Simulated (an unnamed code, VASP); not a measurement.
## GaSb: VASP beside the unnamed code

```
Ga Sb
1.0
     0.00000    3.10717    3.10717
     3.10717    0.00000    3.10717
     3.10717    3.10717    0.00000
Ga Sb
1 1
Direct
  0.00000 0.00000 0.00000
  0.25000 0.25000 0.25000
```

Alike in both runs: functional PBE; k mesh 12 × 12 × 12; occupations gaussian, width 0.1 eV; no spin polarisation.

The unnamed code relaxed the structure, and its values are those at the end. VASP's run is a single point on that final structure, the one shown.

```csv
,VASP,unnamed code
version,VASP 6.6.1,unnamed code
potentials or method,"VASP PAW PBE potentials, release 64 (Ga_d, Sb)","scalar-relativistic, plane waves, PAW"
plane-wave cutoff (eV),500,420
valence electrons in the cell,18,28
```

```csv
,VASP,unnamed code,unnamed code less VASP
gap on the k mesh at the Fermi level (eV),none,none,-
pressure (GPa),0.1,0.0,-0.06
```

A gap of «none» marks a metal or a gap that the smearing closes. The functional is the same, so the differences come from potentials, cutoffs and numerics. VASP's potentials hold 18 valence electrons a cell and the unnamed code's 28, so a difference there can come from the potentials and not from the codes.

Neither program's run includes spin-orbit coupling.

How long it took:

|  | VASP | unnamed code |
| --- | --- | --- |
| wall time | not given | 12 s |
| run on | 1 core | 8 threads |
| processor | Intel Xeon 8481C | Intel Xeon Platinum 8259CL (Skylake/Cascade Lake) |
| launch command | `mpirun -np 1 vasp_std > vasp.out` | `dft run input.yaml --threads 8 --pin off --max-ram 22528MiB --backend cpu --events-out ev --progress --plain --runs-dir out` |

Each time is that of a single run on a host shared with other jobs, which can slow it. The unnamed code's time covers its whole relaxation, of 5 steps. The unnamed code was a development build.
